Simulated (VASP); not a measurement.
A run of VASP 6.6.1 is set up as follows.

Contents of INCAR:

```
SYSTEM = K2Li2C
  PREC = Accurate
  ENCUT = 520
  EDIFF = 1E-7
  ISMEAR = 0
  SIGMA = 0.1
  LREAL = .False.
  LASPH = .True.
  NELM = 150
  ALGO = Normal
  ISIF = 2
  LWAVE = .False.
  LCHARG = .False.
  ISPIN = 2
  MAGMOM = 0 0 0 0 1
  LORBIT = 11
  GGA = PE
  NBANDS = 26
```

KPOINTS

```
regular mesh
0
Gamma
  4 4 2
  0 0 0
```

Contents of POSCAR:

```
K2Li2C
1.0
    4.1505652300      0.0000000000      0.0000000000
    0.0000000000      4.1505652300      0.0000000000
    0.0000000000      0.0000000000      7.5210343100
K Li C
2 2 1
Direct
    0.0000000000      0.0000000000      0.2278172100
    0.0000000000      0.0000000000      0.7721827900
    0.0000000000      0.5000000000      0.5000000000
    0.5000000000      0.0000000000      0.5000000000
    0.0000000000      0.0000000000      0.5000000000
```

Potentials or basis: VASP PAW PBE potentials, release 64 (K_sv, Li_sv, C).

The run is started by

```bash
$ cat potpaw_PBE.64/K_sv/POTCAR potpaw_PBE.64/Li_sv/POTCAR potpaw_PBE.64/C/POTCAR > POTCAR
$ mpirun -np 1 vasp_std > vasp.out
```

Task: What does it give for the net moment?

Result: 0.00 μB per cell.

Task: What does it give for the band gap on the k mesh?

Result: Zero (filled and empty bands overlap).

Forces on the atoms (eV/Å):
```
K    0.000  0.000 -4.629
K    0.000  0.000  4.629
Li   0.000  0.000  0.000
Li   0.000  0.000  0.000
C    0.000  0.000  0.000
```

Caveat: the k points lie up to 0.42 Å⁻¹ apart, too coarse for converged energies and pressures of a metal; forces of over 1 eV/Å act on the atoms, so gaps and moduli don't describe the material at rest.

Time and hardware: the PBE single point behind this (5 atoms in its input) took 68 s of wall time on one MPI rank of Intel Xeon Platinum 8488C (Sapphire Rapids). The host was shared, so the time is rough.
